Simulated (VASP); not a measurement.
# Si (Fd-3m) in VASP: single point with PBE

Aim: the single point of Si with PBE.

Program: VASP 6.6.1. These are calculated values, not measurements. Logs are shortened: lines on timing, memory, paths and dates and some standing lists are left out, and cuts for length are marked.

### 1 The cell of the first run

It takes space group Fd-3m (No. 227, cubic). Conventional cell: a = 5.470 Å, b = 5.470 Å, c = 5.470 Å, α = 90.00°, β = 90.00°, γ = 90.00°. Within 3.1 Å of Si (site symmetry -43m) lie 4 Si at 2.37 Å.

### 2 Single point, PBE

Contents of INCAR:

```
SYSTEM = Si
PREC     = Accurate       ! precision mode
ENCUT    = 500            ! plane-wave cutoff, eV
EDIFF    = 1E-6           ! SCF threshold, eV
ISMEAR   = 0              ! smearing method
SIGMA    = 0.02           ! smearing width, eV
LREAL    = .False.        ! projectors in reciprocal space
LASPH    = .True.         ! aspherical terms in the spheres
NELM     = 120            ! most SCF steps
ALGO     = Normal         ! electronic algorithm
ISIF     = 2              ! what is computed and relaxed
LWAVE    = .False.        ! write WAVECAR
LCHARG   = .False.        ! write CHGCAR
GGA      = PE             ! functional
NBANDS   = 11             ! bands
GGA_COMPAT= .False.
```

Contents of KPOINTS:

```
Automatic mesh
0
Gamma
  8 8 8
  0 0 0
```

Contents of POSCAR:

```
Si
1.0
    0.0000000000      2.7348308103      2.7348308103
    2.7348308103      0.0000000000      2.7348308103
    2.7348308103      2.7348308103      0.0000000000
Si
2
Direct
    0.0000000000      0.0000000000      0.0000000000
    0.2500000000      0.2500000000      0.2500000000
```

Potentials or basis: VASP PAW PBE potentials, release 64 (Si).

Run with:

```
> cat potpaw_PBE.64/Si/POTCAR > POTCAR
> mpirun -np 1 vasp_std > vasp.out
```

OUTCAR:

```text
SYSTEM = Si
   PREC = Accurate
   ENCUT = 500
   EDIFF = 1E-6
   ISMEAR = 0
   LREAL = .False.
   LASPH = .True.
   NELM = 120
   ISIF = 2
   GGA = PE

 ion  position               nearest neighbor table
   1  0.000  0.000  0.000-   2 2.37   2 2.37   2 2.37   2 2.37
   2  0.250  0.250  0.250-   1 2.37   1 2.37   1 2.37   1 2.37

  LATTYP: Found a face centered cubic cell.
 ALAT       =     5.4696616206

  Lattice vectors:

 A1 = (   0.0000000000,   2.7348308103,   2.7348308103)
 A2 = (   2.7348308103,   0.0000000000,   2.7348308103)
 A3 = (   2.7348308103,   2.7348308103,   0.0000000000)

Analysis of symmetry for initial positions (statically):
=====================================================================
 Subroutine PRICEL returns:
 Original cell was already a primitive cell.

 Routine SETGRP: Setting up the symmetry group for a
 face centered cubic supercell.

 Subroutine GETGRP returns: Found 48 space group operations
 (whereof 24 operations were pure point group operations)
 out of a pool of 48 trial point group operations.

The static configuration has the point symmetry T_d .
 The point group associated with its full space group is O_h .

Analysis of symmetry for dynamics (positions and initial velocities):
=====================================================================
 Subroutine PRICEL returns:
 Original cell was already a primitive cell.

 Routine SETGRP: Setting up the symmetry group for a
 face centered cubic supercell.

 Subroutine GETGRP returns: Found 48 space group operations
 (whereof 24 operations were pure point group operations)
 out of a pool of 48 trial point group operations.

The dynamic configuration has the point symmetry T_d .
 The point group associated with its full space group is O_h .

 Subroutine INISYM returns: Found 48 space group operations
 (whereof 24 operations are pure point group operations),
 and found     1 'primitive' translations

----------------------------------------------------------------------------------------

                                     Primitive cell

  volume of cell :      40.9092

  direct lattice vectors                    reciprocal lattice vectors
     0.000000000  2.734830810  2.734830810    -0.182826666  0.182826666  0.182826666
     2.734830810  0.000000000  2.734830810     0.182826666 -0.182826666  0.182826666
     2.734830810  2.734830810  0.000000000     0.182826666  0.182826666 -0.182826666

  length of vectors
     3.867634823  3.867634823  3.867634823     0.316665075  0.316665075  0.316665075

[... 88 lines left out ...]
   POTIM  = 0.5000    time-step for ionic-motion
   TEBEG  =    0.0;   TEEND  =   0.0 temperature during run
   PSTRESS=    0.0 pullay stress
   NELECT =       8.0000    total number of electrons
   NUPDOWN=      -1.0000    fix difference up-down
   EMIN   =  10.00;   EMAX   =-10.00  energy-range for DOS
   EFERMI =   0.00;   METHOD = LEGACY
   ISMEAR =     0;   SIGMA  =   0.02  broadening in eV -4-tet -1-fermi 0-gaus
   EFERMI_NEDOS =   21; number of points for ismear=-14 and -15
   IALGO  =     38    algorithm
   IMIX   =      4    mixing-type and parameters
     AMIX     =   0.40;   BMIX     =  1.00
     AMIX_MAG =   1.60;   BMIX_MAG =  1.00
  volume/ion in A,a.u.               =      20.45       138.03
  Fermi-wavevector in a.u.,A,eV,Ry     =   0.950235  1.795684 12.285334  0.902947
  Thomas-Fermi vector in A             =   2.078593
   LORBIT       =      0    0 simple, 1 ext, 2 COOP (PROOUT), +10 PAW based schemes
   GGA     = PE    functional components
   LHFCALC =     F    Hartree Fock is set to
   AEXX    =    0.0000 exact exchange contribution
   IVDW    =     0    specifies the selected vdW correction
   LEPSILON=     F    determine dielectric tensor
   LRPA    =     F    only Hartree local field effects (RPA)
 non-spin polarized calculation
 Gauss-broadening in eV      SIGMA  =   0.02
  energy-cutoff  :      500.00
  volume of cell :       40.91
 maximum number of plane-waves:      1056
   NGX = 15   NGY = 15   NGZ = 15

 number of electron       8.0000000 magnetization

 Free energy of the ion-electron system (eV)
  ---------------------------------------------------
  ext. energy  EPLUGINS =         0.00000000
  ---------------------------------------------------
  free energy    TOTEN  =       -10.84606678 eV

  energy without entropy =      -10.84606678  energy(sigma->0) =      -10.84606678

 E-fermi :   5.7234     XC(G=0):  -9.3246

 val. band max:        5.6122499960   @ k =   0.0000   0.0000   0.0000
 cond. band min:       6.2630466766   @ k =   0.3750   0.3750   0.0000
 fundamental gap:      0.6507966806
 Fermi energy:         5.7233812656

 k-point     1 :       0.0000    0.0000    0.0000
  band No.  band energies     occupation
      1      -6.1992      2.00000
      2       5.6122      2.00000
      3       5.6122      2.00000
      4       5.6122      2.00000
      5       8.1685      0.00000
      6       8.1685      0.00000
      7       8.1685      0.00000
      8       8.7403      0.00000
      9      13.3206      0.00000
     10      13.3206      0.00000
     11      13.4873      0.00000
[... 309 lines left out ...]
 k-point    24 :      -0.3750    0.2500    0.1250
  band No.  band energies     occupation
      1      -3.3920      2.00000
      2      -1.0934      2.00000
      3       2.2261      2.00000
      4       3.5027      2.00000
      5       8.6349      0.00000
      6       8.7586      0.00000
      7      11.4576      0.00000
      8      12.6772      0.00000
      9      12.9174      0.00000
     10      16.1184      0.00000
     11      17.1623      0.00000

 [... further k-points ...]

------------------------ aborting loop because EDIFF is reached ----------------------------------------

  FORCE on cell =-STRESS in cart. coord.  units (eV):
  Direction    XX          YY          ZZ          XY          YZ          ZX
  --------------------------------------------------------------------------------------
  -------------------------------------------------------------------------------------
  Total       -0.0112250     -0.0112250     -0.0112250     -0.0000000      0.0000000      0.0000000
  in kB       -0.4396167     -0.4396167     -0.4396167     -0.0000000      0.0000000      0.0000000
  external PRESSURE =      -0.4396167 kB  Pullay stress =       0.0000000 kB

 VOLUME and BASIS-vectors are now :
 -----------------------------------------------------------------------------
  energy-cutoff  :      500.00
  volume of cell :       40.91
      direct lattice vectors                 reciprocal lattice vectors
     0.000000000  2.734830810  2.734830810    -0.182826666  0.182826666  0.182826666
     2.734830810  0.000000000  2.734830810     0.182826666 -0.182826666  0.182826666
     2.734830810  2.734830810  0.000000000     0.182826666  0.182826666 -0.182826666

 POSITION                                       TOTAL-FORCE (eV/Angst)
 -----------------------------------------------------------------------------------
      0.00000      0.00000      0.00000        -0.000000     -0.000000      0.000000
      1.36742      1.36742      1.36742         0.000000      0.000000     -0.000000
 -----------------------------------------------------------------------------------
    total drift:                                0.000000      0.000000     -0.000000

  FREE ENERGIE OF THE ION-ELECTRON SYSTEM (eV)
  ---------------------------------------------------
  free  energy   TOTEN  =       -10.8460667761 eV

  energy  without entropy=      -10.8460667761  energy(sigma->0) =      -10.84606678
```

OSZICAR:

```text
N       E                     dE             d eps       ncg     rms          rms(c)
DAV:   1     0.579181685571E+01    0.57918E+01   -0.30057E+03   638   0.542E+02
DAV:   2    -0.104874451261E+02   -0.16279E+02   -0.15496E+02   840   0.809E+01
DAV:   3    -0.110106395662E+02   -0.52319E+00   -0.52221E+00   811   0.123E+01
DAV:   4    -0.110145812548E+02   -0.39417E-02   -0.39412E-02   763   0.138E+00
DAV:   5    -0.110146228164E+02   -0.41562E-04   -0.41561E-04   832   0.128E-01    0.475E+00
DAV:   6    -0.108984380700E+02    0.11618E+00   -0.65146E-02   707   0.105E+00    0.289E+00
DAV:   7    -0.108445392934E+02    0.53899E-01   -0.12772E-01   725   0.158E+00    0.167E-01
DAV:   8    -0.108458264429E+02   -0.12871E-02   -0.57235E-03   722   0.406E-01    0.793E-02
DAV:   9    -0.108460418979E+02   -0.21545E-03   -0.20900E-04   803   0.873E-02    0.580E-02
DAV:  10    -0.108460660467E+02   -0.24149E-04   -0.20509E-05   736   0.262E-02    0.501E-03
DAV:  11    -0.108460667761E+02   -0.72947E-06   -0.21135E-06   781   0.750E-03
   1 F= -.10846067E+02 E0= -.10846067E+02  d E =-.257805E-17
```

It took 9 s on 1 thread of Intel Xeon 8481C, shared host; peak memory 0.15 GiB.

Results:

* Free energy: -10.8461 eV
* Pressure: 0.0 GPa
* Band gap on the k mesh: 0.65 eV (least direct gap 2.56 eV)
